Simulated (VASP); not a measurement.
Wanted: the native input for a VASP 6.6.1 run.

- Task: single point
- Functional: r2SCAN
- Potentials or basis: VASP PAW PBE potentials, release 64 (Cu, I)
- Cutoff: 520 eV
- k mesh: 6 × 6 × 6
- Occupations: gaussian, width 0.01 eV
- Spin: no spin polarisation
- Dipole correction: no
- Further INCAR settings: ALGO = Normal; EDIFF = 1e-07; NBANDS = 16

Crystal: CuI.

```
CELL_PARAMETERS angstrom
2.81507 2.81507 0.00000
-2.81507 2.81507 0.00000
0.00000 2.81507 2.81507
ATOMIC_POSITIONS crystal
Cu 0.75000 0.25000 0.50000
I 0.00000 0.00000 0.00000
```

The input as run:

POSCAR

```
CuI
1.0
    2.8150653620      2.8150653620      0.0000000000
   -2.8150653620      2.8150653620      0.0000000000
    0.0000000000      2.8150653620      2.8150653620
Cu I
1 1
Direct
    0.7500000000      0.2500000000      0.5000000000
    0.0000000000      0.0000000000      0.0000000000
```

INCAR.step1

```
SYSTEM = CuI
PREC     = Accurate       ! precision mode
ENCUT    = 520            ! plane-wave cutoff, eV
ISMEAR   = 0              ! smearing method
SIGMA    = 0.01           ! smearing width, eV
LREAL    = .FALSE.        ! projectors in reciprocal space
LASPH    = .TRUE.         ! aspherical terms in the spheres
NELM     = 100            ! most SCF steps
NBANDS   = 16             ! bands
GGA      = PE             ! functional
ALGO     = Normal         ! electronic algorithm
EDIFF    = 1E-4           ! SCF threshold, eV
LWAVE    = .TRUE.         ! write WAVECAR
LCHARG   = .FALSE.        ! write CHGCAR
```

INCAR.step2

```
SYSTEM = CuI
PREC     = Accurate       ! precision mode
ENCUT    = 520            ! plane-wave cutoff, eV
EDIFF    = 1E-7           ! SCF threshold, eV
ISMEAR   = 0              ! smearing method
SIGMA    = 0.01           ! smearing width, eV
LREAL    = .FALSE.        ! projectors in reciprocal space
LASPH    = .TRUE.         ! aspherical terms in the spheres
NELM     = 100            ! most SCF steps
ALGO     = Normal         ! electronic algorithm
ISIF     = 2              ! what is computed and relaxed
LWAVE    = .FALSE.        ! write WAVECAR
LCHARG   = .TRUE.         ! write CHGCAR
METAGGA  = R2SCAN         ! meta-GGA
LMIXTAU  = .TRUE.       
LELF     = .TRUE.         ! ELF
LVHAR    = .TRUE.       
NBANDS   = 16             ! bands
ISTART   = 1
```

KPOINTS

```
regular mesh
0
G
  6 6 6
  0 0 0
```

Potentials or basis: VASP PAW PBE potentials, release 64 (Cu, I).

The run is started by

```sh
$ cat potpaw_PBE.64/Cu/POTCAR potpaw_PBE.64/I/POTCAR > POTCAR
$ cp INCAR.step1 INCAR
$ mpirun -np 1 vasp_std > vasp.out
$ cp INCAR.step2 INCAR
$ mpirun -np 1 vasp_std > vasp.out
```

Results of the run:

```json
{
 "Pressure": "14.8 GPa",
 "Band gap on the k mesh": "2.38 eV"
}
```

Caveat: the cell stands under pressure; the PAW data sets were made with another functional, which shifts forces and pressure a little; spin-orbit coupling is left out, which moves the levels of the heavy elements.

Run time: 43 s on 1 thread of Intel Xeon 8481C (shared host), peak memory 0.18 GiB.
